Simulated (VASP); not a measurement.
Input of a VASP 6.6.1 run:

Contents of POSCAR:

```
BeCdO2
1.0
    3.0502977081      0.0000000000      0.0000000000
   -1.5251488541      2.6416353043      0.0000000000
    0.0000000000      0.0000000000      5.4421438912
Be Cd O
1 1 2
Direct
    0.3333333333      0.6666666667      0.0146124928
    0.6666666667      0.3333333333      0.5216999833
    0.3333333333      0.6666666667      0.2986104438
    0.6666666667      0.3333333333      0.9150770801
```

The input INCAR.step1:

```
SYSTEM = BeCdO2
  ALGO = Normal
  EDIFF = 1E-8
  ENCUT = 500
  GGA = PE
  ISMEAR = 0
  LASPH = .True.
  LCHARG = .False.
  LREAL = .False.
  LWAVE = .True.
  NELM = 60
  PREC = Accurate
  SIGMA = 0.01
```

File INCAR.step2:

```
SYSTEM = BeCdO2
  ALGO = Exact
  EDIFF = 1E-8
  ENCUT = 500
  GGA = PE
  ISMEAR = 0
  ISTART = 1
  LASPH = .True.
  LCHARG = .False.
  LOPTICS = .True.
  LREAL = .False.
  LWAVE = .True.
  NBANDS = 43
  NELM = 1
  PREC = Accurate
  SIGMA = 0.01
```

Contents of INCAR.step3:

```
SYSTEM = BeCdO2
  ALGO = EVGW0
  EDIFF = 1E-8
  ENCUT = 500
  ENCUTGW = 60
  GGA = PE
  ISMEAR = 0
  ISTART = 1
  LASPH = .True.
  LCHARG = .False.
  LREAL = .False.
  LWAVE = .False.
  NBANDS = 43
  NBANDSGW = 21
  NELMGW = 1
  NOMEGA = 48
  PREC = Accurate
  PRECFOCK = Fast
  SIGMA = 0.01
```

KPOINTS

```
k-points
0
Gamma
  6 6 2
  0 0 0
```

Potentials or basis: VASP PAW PBE potentials, release 64 (Be_GW, Cd_GW, O_GW).

The run is started by

```sh
$ cat potpaw_PBE.64/Be_GW/POTCAR potpaw_PBE.64/Cd_GW/POTCAR potpaw_PBE.64/O_GW/POTCAR > POTCAR
$ cp INCAR.step1 INCAR
$ mpirun -np 1 vasp_std > vasp.out
$ cp INCAR.step2 INCAR
$ mpirun -np 1 vasp_std > vasp.out
$ cp INCAR.step3 INCAR
$ mpirun -np 1 vasp_std > vasp.out
```

(1) Predict the quasiparticle gap.

(2) What does it give for the least direct quasiparticle gap?

(3) Estimate the least direct gap of the starting levels on the mesh.

Answers

(1) 1.90 eV.

(2) 1.90 eV.

(3) 0.88 eV.

Caveat: the k points lie up to 0.58 Å⁻¹ apart; bands, screening cutoff and mesh are small and nothing is extrapolated, so the quasiparticle values aren't converged.

Time and hardware: the VASP run behind this (4 atoms in its input) took 7 min (wall time) on one MPI rank of Intel Xeon Platinum 8375C (Ice Lake). The host was shared with other jobs, which can slow a run.
